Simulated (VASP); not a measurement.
Input of a VASP 6.6.1 run:

Contents of POSCAR:

```
V
1.0
   -1.4917693464      1.4917693464      1.4917693464
    1.4917693464     -1.4917693464      1.4917693464
    1.4917693464      1.4917693464     -1.4917693464
V
1
Direct
    0.0000000000      0.0000000000      0.0000000000
```

Contents of INCAR.step1:

```
ALGO = Normal
EDIFF = 1E-4
ENCUT = 520
GGA = PE
ISMEAR = -1
LASPH = T
LCHARG = F
LREAL = F
LWAVE = T
NBANDS = 12
NELM = 60
PREC = Accurate
SIGMA = 0.1
```

File INCAR.step2:

```
ALGO = Normal
EDIFF = 1E-6
ENCUT = 520
ISIF = 2
ISMEAR = -1
ISTART = 1
LASPH = T
LCHARG = F
LMIXTAU = T
LREAL = F
LWAVE = F
METAGGA = R2SCAN
NBANDS = 12
NELM = 60
PREC = Accurate
SIGMA = 0.1
```

KPOINTS

```
k-points
0
Gamma
  24 24 24
```

Potentials or basis: VASP PAW PBE potentials, release 64 (V_sv).

The run is started by

```bash
$ cat potpaw_PBE.64/V_sv/POTCAR > POTCAR
$ cp INCAR.step1 INCAR
$ mpirun -np 1 vasp_std > vasp.out
$ cp INCAR.step2 INCAR
$ mpirun -np 1 vasp_std > vasp.out
```

Problem. Estimate the pressure.

Solution. 0.8 GPa.

Problem. What does it give for the band gap on the k mesh?

Solution. Zero (an odd number of electrons rules out a gap without spin polarisation).

Caveat: the PAW data sets were made with another functional, which shifts forces and pressure a little.

The r2SCAN single point behind this needed 2.8 min of wall time on one MPI rank of Intel Xeon 8481C. The host was shared with other jobs.
